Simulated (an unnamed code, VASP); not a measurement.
## One calculation of TiO2, two programs

Contents of POSCAR:

```
TiO2
1.0
    0.0000000000      2.3968272579      2.3968272579
    2.3544034154      0.0000000000      2.3968272579
    2.3544034154      2.3968272579      0.0000000000
Ti O
1 2
Direct
    0.0000000000      0.0000000000      0.0000000000
    0.2500000000      0.2500000000      0.2500000000
    0.7500000000      0.7500000000      0.7500000000
```

The input INCAR.step1:

```
ALGO = Normal
EDIFF = 1E-5
ENCUT = 520
GGA = PE
ISIF = 2
ISMEAR = 0
KPAR = 4
LASPH = T
LCHARG = F
LREAL = F
LWAVE = T
NBANDS = 19
NELM = 100
PREC = Accurate
SIGMA = 0.01
```

INCAR.step2

```
ALGO = Normal
EDIFF = 1E-6
ENCUT = 520
GGA = PE
HFSCREEN = 0.2079
ISIF = 2
ISMEAR = 0
ISTART = 1
KPAR = 4
LASPH = T
LCHARG = F
LHFCALC = T
LREAL = F
LWAVE = F
NBANDS = 19
NELM = 100
PREC = Accurate
PRECFOCK = Normal
SIGMA = 0.01
```

File KPOINTS:

```
k-points
0
Gamma
  6 6 6
```

Input for the unnamed code:

```yaml
crystal:
  lattice:
    - [0.0, 2.3968272579, 2.3968272579]
    - [2.3544034154, 0.0, 2.3968272579]
    - [2.3544034154, 2.3968272579, 0.0]
  atoms:
    - { symbol: Ti, position: [0.0, 0.0, 0.0] }
    - { symbol: O, position: [0.25, 0.25, 0.25] }
    - { symbol: O, position: [0.75, 0.75, 0.75] }
kpoints:
  mp_grid: { grid: [6, 6, 6] }
  band_path:
    path:
      - [0.0, 0.0, 0.0]
      - [0.5, 0.0, 0.5]
      - [0.625, 0.25, 0.625]
      - [0.375, 0.375, 0.75]
      - [0.5, 0.5, 0.5]
      - [0.5, 0.25, 0.75]
    npoints: 1
hamiltonian:
  xc: hse06
scf:
  occupations: { method: fixed }
  n_extra_bands: 4
output:
  forces: true
  stress: true
  eigenvalues: true
```

Change from the starting cell: uniaxial_x strain -1.8%.

Alike in both runs: task single point; functional HSE06; k mesh 6 × 6 × 6; no spin polarisation.

|  | VASP | unnamed code |
| --- | --- | --- |
| version | VASP 6.6.1 | unnamed code |
| potentials or method | VASP PAW PBE potentials, release 64 (Ti_sv, O) | plane waves, PAW |
| plane-wave cutoff (eV) | 520 | 420 |
| occupations | gaussian, width 0.01 eV | fixed |
| valence electrons in the cell | 24 | 24 |

The unnamed code gave:

* gap on the k mesh at the Fermi level (eV): 2.45
* pressure (GPa): 1.2
* traceless stress, the component that is largest in VASP (GPa): 7.39

Question: Which values does VASP return?

Answer: gap on the k mesh at the Fermi level (eV): 2.42; pressure (GPa): 2.2; traceless stress, the component that is largest in VASP (GPa): 7.35.

The unnamed code's warnings: stress exchange threshold loose, stress scf threshold loose.
